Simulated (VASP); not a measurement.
# TiSi2 (Immm) in VASP: notebook

TiSi2 is run at these levels: PBE; tasks: single point.

Program: VASP 6.6.1. These are calculated values, not measurements. Logs are shortened: lines on timing, memory, paths and dates and some standing lists are left out, and cuts for length are marked.

## Step 1: The cell of the first run

It takes space group Immm (No. 71, orthorhombic). Conventional cell: a = 2.971 Å, b = 3.239 Å, c = 8.409 Å, α = 90.00°, β = 90.00°, γ = 90.00°. Ti (site symmetry mmm) has 10 Si at 2.62 to 2.77 Å and 4 Ti at 2.97 to 3.24 Å within 3.5 Å. Si (site symmetry mm2) has 9 Si at 2.57 to 3.24 Å and 5 Ti at 2.62 to 2.77 Å within 3.4 Å.

## Step 2: Single point, PBE (strain -0.0500 x Voigt [0, 1, 0, 0, 0, 0])

INCAR

```
SYSTEM = TiSi2
  PREC = Accurate
  ENCUT = 520
  EDIFF = 1E-6
  ISMEAR = 0
  SIGMA = 0.15
  LREAL = .False.
  LASPH = .True.
  NELM = 80
  ALGO = Normal
  ISIF = 2
  LWAVE = .False.
  LCHARG = .False.
  GGA = PE
  NBANDS = 17
```

KPOINTS

```
Automatic mesh
0
Gamma
  22 22 22
  0 0 0
```

POSCAR

```
TiSi2
1.0
   -1.4856866039      1.6196624479      4.2047460604
    1.4856866039     -1.6196624479      4.2047460604
    1.4856866039      1.6196624479     -4.2047460604
Ti Si
1 2
Direct
    0.0000000000      0.0000000000      0.0000000000
    0.3296402049      0.3296402049      0.0000000000
    0.6703597951      0.6703597951      0.0000000000
```

Potentials or basis: VASP PAW PBE potentials, release 64 (Ti_sv, Si).

Started as:

```sh
$ cat potpaw_PBE.64/Ti_sv/POTCAR potpaw_PBE.64/Si/POTCAR > POTCAR
$ mpirun -np 1 vasp_std > vasp.out
```

OUTCAR:

```text
SYSTEM = TiSi2
   PREC = Accurate
   ENCUT = 520
   EDIFF = 1E-6
   ISMEAR = 0
   LREAL = .False.
   LASPH = .True.
   NELM = 80
   ISIF = 2
   GGA = PE

 ion  position               nearest neighbor table
   1  0.000  0.000  0.000-   3 2.62   2 2.62   3 2.62   2 2.62   3 2.62   2 2.62   2 2.62   3 2.62
                             2 2.77   3 2.77
   2  0.330  0.330  0.000-   3 2.57   3 2.57   3 2.57   3 2.57   1 2.62   1 2.62   1 2.62   1 2.62
                             1 2.77   3 2.87
   3  0.670  0.670  0.000-   2 2.57   2 2.57   2 2.57   2 2.57   1 2.62   1 2.62   1 2.62   1 2.62
                             1 2.77   2 2.87

  LATTYP: Found a body centered orthorhombic cell.
 ALAT       =     2.9713732078
 B/A-ratio  =     1.0901777290
 C/A-ratio  =     2.8301702724

  Lattice vectors:

 A1 = (  -1.4856866039,   1.6196624479,   4.2047460604)
 A2 = (   1.4856866039,  -1.6196624479,   4.2047460604)
 A3 = (   1.4856866039,   1.6196624479,  -4.2047460604)

Analysis of symmetry for initial positions (statically):
=====================================================================
 Subroutine PRICEL returns:
 Original cell was already a primitive cell.

 Routine SETGRP: Setting up the symmetry group for a
 body centered orthorhombic supercell.

 Subroutine GETGRP returns: Found  8 space group operations
 (whereof  8 operations were pure point group operations)
 out of a pool of  8 trial point group operations.

The static configuration has the point symmetry D_2h.

Analysis of symmetry for dynamics (positions and initial velocities):
=====================================================================
 Subroutine PRICEL returns:
 Original cell was already a primitive cell.

 Routine SETGRP: Setting up the symmetry group for a
 body centered orthorhombic supercell.

 Subroutine GETGRP returns: Found  8 space group operations
 (whereof  8 operations were pure point group operations)
 out of a pool of  8 trial point group operations.

The dynamic configuration has the point symmetry D_2h.

 Subroutine INISYM returns: Found  8 space group operations
 (whereof  8 operations are pure point group operations),
 and found     1 'primitive' translations

----------------------------------------------------------------------------------------

                                     Primitive cell

  volume of cell :      40.4717

  direct lattice vectors                    reciprocal lattice vectors
    -1.485686604  1.619662448  4.204746060     0.000000000  0.308706299  0.118913245
     1.485686604 -1.619662448  4.204746060     0.336544732  0.000000000  0.118913245
     1.485686604  1.619662448 -4.204746060     0.336544732  0.308706299  0.000000000

  length of vectors
     4.744519002  4.744519002  4.744519002     0.330817078  0.356935171  0.456685817

  position of ions in fractional coordinates (direct lattice)
     0.000000000  0.000000000  0.000000000
     0.329640205  0.329640205  0.000000000
     0.670359795  0.670359795  0.000000000

  ion indices of the primitive-cell ions
   primitive index   ion index
                 1           1
                 2           2
                 3           3

----------------------------------------------------------------------------------------

 KPOINTS: Automatic mesh

Automatic generation of k-mesh.
 Grid dimensions read from file:
 generate k-points for:   22   22   22

 Generating k-lattice:

  Cartesian coordinates                     Fractional coordinates (reciprocal lattice)
     0.000000000  0.014032105  0.005405148     0.045454545  0.000000000  0.000000000
     0.015297488  0.000000000  0.005405148     0.000000000  0.045454545  0.000000000
     0.015297488  0.014032105  0.000000000     0.000000000  0.000000000  0.045454545

  Length of vectors
     0.015037140  0.016224326  0.020758446

  Shift w.r.t. Gamma in fractional coordinates (k-lattice)
     0.000000000  0.000000000  0.000000000

 Subroutine IBZKPT returns following result:
 ===========================================

 Found   1530 irreducible k-points:

 Following reciprocal coordinates:
            Coordinates               Weight
  0.000000  0.000000  0.000000      1.000000
  0.045455  0.000000  0.000000      4.000000
  0.090909  0.000000  0.000000      4.000000
  0.136364  0.000000  0.000000      4.000000
  0.181818 -0.000000  0.000000      4.000000
  0.227273  0.000000  0.000000      4.000000
[... 16 lines left out ...]
  0.454545  0.045455  0.000000      8.000000
  0.500000  0.045455  0.000000      8.000000
 [... further k-points ...]
   k-points           NKPTS =   1530   k-points in BZ     NKDIM =   1530   number of bands    NBANDS=     17
   number of dos      NEDOS =    301   number of ions     NIONS =      3
   total plane-waves  NPLWV =  46656
   dimension x,y,z NGX =    36 NGY =   36 NGZ =   36
   dimension x,y,z NGXF=    72 NGYF=   72 NGZF=   72
   ions per type =               1   2
   NGX,Y,Z   is equivalent  to a cutoff of  12.61, 12.61, 12.61 a.u.
   NGXF,Y,Z  is equivalent  to a cutoff of  25.23, 25.23, 25.23 a.u.
 SYSTEM =  TiSi2
   PREC   = accura    normal or accurate (medium, high low for compatibility)
   ISTART =      0    job   : 0-new  1-cont  2-samecut
   ICHARG =      2    charge: 1-file 2-atom 10-const
   ISPIN  =      1    spin polarized calculation?
   LNONCOLLINEAR =      F non collinear calculations
   LSORBIT =      F    spin-orbit coupling
   LASPH  =      T    aspherical Exc in radial PAW
   ENCUT  =  520.0 eV  38.22 Ry    6.18 a.u.   8.82  8.82  8.82*2*pi/ulx,y,z
   NELM   =     80;   NELMIN=  2; NELMDL= -5     # of ELM steps
   EDIFF  = 0.1E-05   stopping-criterion for ELM
   LREAL  =      F    real-space projection
   EDIFFG = 0.1E-04   stopping-criterion for IOM
   NSW    =      0    number of steps for IOM
   IBRION =     -1    ionic relax: 0-MD 1-quasi-New 2-CG
   NFREE  =      0    steps in history (QN), initial steepest desc. (CG)
   ISIF   =      2    stress and relaxation
   ISYM   =      2    0-nonsym 1-usesym 2-fastsym
   POTIM  = 0.5000    time-step for ionic-motion
   TEBEG  =    0.0;   TEEND  =   0.0 temperature during run
   PSTRESS=    0.0 pullay stress
   NELECT =      20.0000    total number of electrons
   NUPDOWN=      -1.0000    fix difference up-down
   EMIN   =  10.00;   EMAX   =-10.00  energy-range for DOS
   EFERMI =   0.00;   METHOD = LEGACY
   ISMEAR =     0;   SIGMA  =   0.15  broadening in eV -4-tet -1-fermi 0-gaus
   EFERMI_NEDOS =   21; number of points for ismear=-14 and -15
   IALGO  =     38    algorithm
   IMIX   =      4    mixing-type and parameters
     AMIX     =   0.40;   BMIX     =  1.00
     AMIX_MAG =   1.60;   BMIX_MAG =  1.00
  volume/ion in A,a.u.               =      13.49        91.04
  Fermi-wavevector in a.u.,A,eV,Ry     =   1.294298  2.445869 22.792585  1.675208
  Thomas-Fermi vector in A             =   2.425890
   LORBIT       =      0    0 simple, 1 ext, 2 COOP (PROOUT), +10 PAW based schemes
   GGA     = PE    functional components
   LHFCALC =     F    Hartree Fock is set to
   AEXX    =    0.0000 exact exchange contribution
   IVDW    =     0    specifies the selected vdW correction
   LEPSILON=     F    determine dielectric tensor
   LRPA    =     F    only Hartree local field effects (RPA)
 non-spin polarized calculation
 Gauss-broadening in eV      SIGMA  =   0.15
  energy-cutoff  :      520.00
  volume of cell :       40.47
 maximum number of plane-waves:      1116
   NGX = 17   NGY = 17   NGZ = 17

 number of electron      19.9999998 magnetization

 Free energy of the ion-electron system (eV)
  ---------------------------------------------------
  ext. energy  EPLUGINS =         0.00000000
  ---------------------------------------------------
  free energy    TOTEN  =       -19.77042624 eV

  energy without entropy =      -19.75471123  energy(sigma->0) =      -19.76256874

 E-fermi :  10.5620     XC(G=0): -11.9125

 val. band max:       10.5614793794   @ k =  -0.4091   0.4091   0.3636
 cond. band min:      10.5638433217   @ k =  -0.4545  -0.4091   0.3636
 fundamental gap:      0.0023639423
 Fermi energy:        10.5619709182

 k-point     1 :       0.0000    0.0000    0.0000
  band No.  band energies     occupation
      1     -45.5520      2.00000
      2     -21.9071      2.00000
      3     -21.8169      2.00000
      4     -21.6559      2.00000
      5      -2.2973      2.00000
      6       5.6350      2.00000
[... 9 lines left out ...]
     16      15.8234      0.00000
     17      15.9198      0.00000

 k-point     2 :       0.0455    0.0000    0.0000
  band No.  band energies     occupation
      1     -45.5517      2.00000
      2     -21.9068      2.00000
      3     -21.8202      2.00000
      4     -21.6557      2.00000
      5      -2.2636      2.00000
      6       5.5562      2.00000
[... 9 lines left out ...]
     16      15.8748      0.00000
     17      15.9011      0.00000

 k-point     3 :       0.0909    0.0000    0.0000
  band No.  band energies     occupation
      1     -45.5510      2.00000
      2     -21.9059      2.00000
      3     -21.8298      2.00000
      4     -21.6549      2.00000
      5      -2.1630      2.00000
      6       5.3872      2.00000
[... 9 lines left out ...]
     16      15.7960      0.00000
     17      16.2009      0.00000

 k-point     4 :       0.1364    0.0000    0.0000
  band No.  band energies     occupation
      1     -45.5498      2.00000
      2     -21.9044      2.00000
      3     -21.8450      2.00000
      4     -21.6537      2.00000
      5      -1.9965      2.00000
      6       5.1883      2.00000
[... 9 lines left out ...]
     16      16.1113      0.00000
     17      16.9024      0.00000
[... 343 lines left out ...]
      1     -45.5395      2.00000
      2     -21.9645      2.00000
      3     -21.8919      2.00000
      4     -21.6504      2.00000
      5       0.3238      2.00000
      6       2.5648      2.00000
[... 9 lines left out ...]
     16      17.1859      0.00000
     17      18.1219      0.00000

 k-point    23 :       0.4545    0.0455    0.0000
  band No.  band energies     occupation
      1     -45.5387      2.00000
      2     -21.9739      2.00000
      3     -21.8909      2.00000
      4     -21.6496      2.00000
      5       0.8645      2.00000
      6       1.9547      2.00000
[... 9 lines left out ...]
     16      16.9059      0.00000
     17      17.9412      0.00000

 k-point    24 :       0.5000    0.0455    0.0000
  band No.  band energies     occupation
      1     -45.5385      2.00000
      2     -21.9771      2.00000
      3     -21.8904      2.00000
      4     -21.6494      2.00000
      5       1.3081      2.00000
      6       1.4861      2.00000
[... 9 lines left out ...]
     16      16.8059      0.00000
     17      17.9676      0.00000

 [... further k-points ...]

------------------------ aborting loop because EDIFF is reached ----------------------------------------

  FORCE on cell =-STRESS in cart. coord.  units (eV):
  Direction    XX          YY          ZZ          XY          YZ          ZX
  --------------------------------------------------------------------------------------
  -------------------------------------------------------------------------------------
  Total        1.5275967      3.4378812      1.2865485     -0.0000000      0.0000000      0.0000000
  in kB       60.4738747    136.0974420     50.9313569     -0.0000000      0.0000000      0.0000000
  external PRESSURE =      82.5008912 kB  Pullay stress =       0.0000000 kB

 VOLUME and BASIS-vectors are now :
 -----------------------------------------------------------------------------
  energy-cutoff  :      520.00
  volume of cell :       40.47
      direct lattice vectors                 reciprocal lattice vectors
    -1.485686604  1.619662448  4.204746060     0.000000000  0.308706299  0.118913245
     1.485686604 -1.619662448  4.204746060     0.336544732  0.000000000  0.118913245
     1.485686604  1.619662448 -4.204746060     0.336544732  0.308706299  0.000000000

 POSITION                                       TOTAL-FORCE (eV/Angst)
 -----------------------------------------------------------------------------------
      0.00000      0.00000      0.00000         0.000000      0.000000      0.000000
      0.00000      0.00000      2.77211         0.000000     -0.000000     -0.198178
      0.00000      0.00000      5.63739        -0.000000     -0.000000      0.198178
 -----------------------------------------------------------------------------------
    total drift:                                0.000000     -0.000000      0.000000

  FREE ENERGIE OF THE ION-ELECTRON SYSTEM (eV)
  ---------------------------------------------------
  free  energy   TOTEN  =       -19.7704262429 eV

  energy  without entropy=      -19.7547112275  energy(sigma->0) =      -19.76256874
```

Run time: 9.2 min. Hardware: 1 thread of Intel Xeon 6975P-C (Granite Rapids), shared host; peak memory 1 GiB.

Results:

```
Free energy            : -19.7704 eV
Pressure               : 8.3 GPa
Largest force          : 0.198 eV/Å
Band gap on the k mesh : zero (bands 10 and 11 overlap by 2.32 eV)
```

Forces in eV/Å, atoms in the order of the input:
```
Ti   0.000  0.000  0.000
Si   0.000  0.000 -0.198
Si   0.000  0.000  0.198
```

Stress tensor (GPa, compression positive):
```
 6.05  0.00  0.00
 0.00 13.61  0.00
 0.00  0.00  5.09
```

Caveat: the cell differs from its parent crystal (strain -0.0500 x Voigt [0, 1, 0, 0, 0, 0]); the stress differs along the axes, from 5 to 14 GPa.

## Step 3: Single point, PBE (strain +0.0750 x Voigt [0, 1, 0, 0, 0, 0])

INCAR

```
SYSTEM = TiSi2
  PREC = Accurate
  ENCUT = 520
  EDIFF = 1E-7
  ISMEAR = 0
  SIGMA = 0.15
  LREAL = .False.
  LASPH = .True.
  NELM = 80
  ALGO = Normal
  ISIF = 2
  LWAVE = .False.
  LCHARG = .True.
  GGA = PE
  LELF = .True.
  LVHAR = .True.
  NBANDS = 17
```

KPOINTS

```
regular mesh
0
Gamma
  22 22 22
  0 0 0
```

POSCAR

```
TiSi2
1.0
   -1.4856866039      1.8327759279      4.2047460604
    1.4856866039     -1.8327759279      4.2047460604
    1.4856866039      1.8327759279     -4.2047460604
Ti Si
1 2
Direct
    0.0000000000      0.0000000000      0.0000000000
    0.3296402049      0.3296402049      0.0000000000
    0.6703597951      0.6703597951      0.0000000000
```

Potentials or basis: VASP PAW PBE potentials, release 64 (Ti_sv, Si).

Started as:

```sh
$ cat potpaw_PBE.64/Ti_sv/POTCAR potpaw_PBE.64/Si/POTCAR > POTCAR
$ mpirun -np 1 vasp_std > vasp.out
```

OUTCAR:

```text
SYSTEM = TiSi2
   PREC = Accurate
   ENCUT = 520
   EDIFF = 1E-7
   ISMEAR = 0
   LREAL = .False.
   LASPH = .True.
   NELM = 80
   ISIF = 2
   GGA = PE

 ion  position               nearest neighbor table
   1  0.000  0.000  0.000-   3 2.76   3 2.76   3 2.76   2 2.76   2 2.76   2 2.76   3 2.76   2 2.76
                             2 2.77   3 2.77
   2  0.330  0.330  0.000-   3 2.71   3 2.71   3 2.71   3 2.71   1 2.76   1 2.76   1 2.76   1 2.76
                             1 2.77   3 2.87
   3  0.670  0.670  0.000-   2 2.71   2 2.71   2 2.71   2 2.71   1 2.76   1 2.76   1 2.76   1 2.76
                             1 2.77   2 2.87

  LATTYP: Found a body centered orthorhombic cell.
[... 679 lines left out ...]
  --------------------------------------------------------------------------------------
  -------------------------------------------------------------------------------------
  Total       -1.6250519     -4.2374063     -1.4653006      0.0000000      0.0000000      0.0000000
  in kB      -56.8514406   -148.2430534    -51.2626400      0.0000000      0.0000000      0.0000000
  external PRESSURE =     -85.4523780 kB  Pullay stress =       0.0000000 kB

 VOLUME and BASIS-vectors are now :
 -----------------------------------------------------------------------------
  energy-cutoff  :      520.00
  volume of cell :       45.80
      direct lattice vectors                 reciprocal lattice vectors
    -1.485686604  1.832775928  4.204746060     0.000000000  0.272810218  0.118913245
     1.485686604 -1.832775928  4.204746060     0.336544732  0.000000000  0.118913245
     1.485686604  1.832775928 -4.204746060     0.336544732  0.272810218  0.000000000

 POSITION                                       TOTAL-FORCE (eV/Angst)
 -----------------------------------------------------------------------------------
      0.00000      0.00000      0.00000         0.000000      0.000000      0.000000
      0.00000      0.00000      2.77211         0.000000      0.000000      0.270638
      0.00000      0.00000      5.63739        -0.000000     -0.000000     -0.270638
 -----------------------------------------------------------------------------------
    total drift:                                0.000000     -0.000000      0.000000

  FREE ENERGIE OF THE ION-ELECTRON SYSTEM (eV)
  ---------------------------------------------------
  free  energy   TOTEN  =       -19.7023787402 eV

  energy  without entropy=      -19.6864624374  energy(sigma->0) =      -19.69442059
```

OSZICAR:

```text
N       E                     dE             d eps       ncg     rms          rms(c)
DAV:   1     0.129710572462E+03    0.12971E+03   -0.95177E+03 52020   0.119E+03
DAV:   2    -0.125331859077E+02   -0.14224E+03   -0.13853E+03 53537   0.311E+02
DAV:   3    -0.213872395895E+02   -0.88541E+01   -0.86480E+01 79523   0.711E+01
DAV:   4    -0.216449546767E+02   -0.25772E+00   -0.25690E+00 65059   0.111E+01
DAV:   5    -0.216535459700E+02   -0.85913E-02   -0.85891E-02 82228   0.192E+00    0.113E+01
DAV:   6    -0.203079256303E+02    0.13456E+01   -0.19328E+01 68110   0.347E+01    0.572E+00
DAV:   7    -0.197585949066E+02    0.54933E+00   -0.48205E+00 65817   0.171E+01    0.315E+00
DAV:   8    -0.197349281256E+02    0.23667E-01   -0.77903E-01 61023   0.749E+00    0.159E+00
DAV:   9    -0.197038040104E+02    0.31124E-01   -0.28898E-01 61370   0.469E+00    0.406E-01
DAV:  10    -0.197026241434E+02    0.11799E-02   -0.88749E-03 60284   0.697E-01    0.170E-01
DAV:  11    -0.197024332076E+02    0.19094E-03   -0.40277E-03 71783   0.504E-01    0.126E-01
DAV:  12    -0.197023807270E+02    0.52481E-04   -0.50103E-04 63413   0.209E-01    0.129E-02
DAV:  13    -0.197023791606E+02    0.15664E-05   -0.83326E-06 63352   0.240E-02    0.112E-02
DAV:  14    -0.197023787243E+02    0.43634E-06   -0.10773E-06 62752   0.961E-03    0.206E-03
DAV:  15    -0.197023787402E+02   -0.15916E-07   -0.73389E-08 33821   0.189E-03
   1 F= -.19702379E+02 E0= -.19694421E+02  d E =-.159163E-01
```

It took 9.9 min on 1 thread of Intel Xeon 6975P-C (Granite Rapids), shared host; peak memory 1.1 GiB.

Results:

```
Free energy            : -19.7024 eV
Pressure               : -8.5 GPa
Largest force          : 0.271 eV/Å
Band gap on the k mesh : zero (bands 10 and 11 overlap by 2.46 eV)
```

Forces on the atoms (eV/Å):
```
Ti   0.000  0.000  0.000
Si   0.000  0.000  0.271
Si   0.000  0.000 -0.271
```

Caveat: the cell differs from its parent crystal (strain +0.0750 x Voigt [0, 1, 0, 0, 0, 0]); the stress differs along the axes, from -15 to -5 GPa.
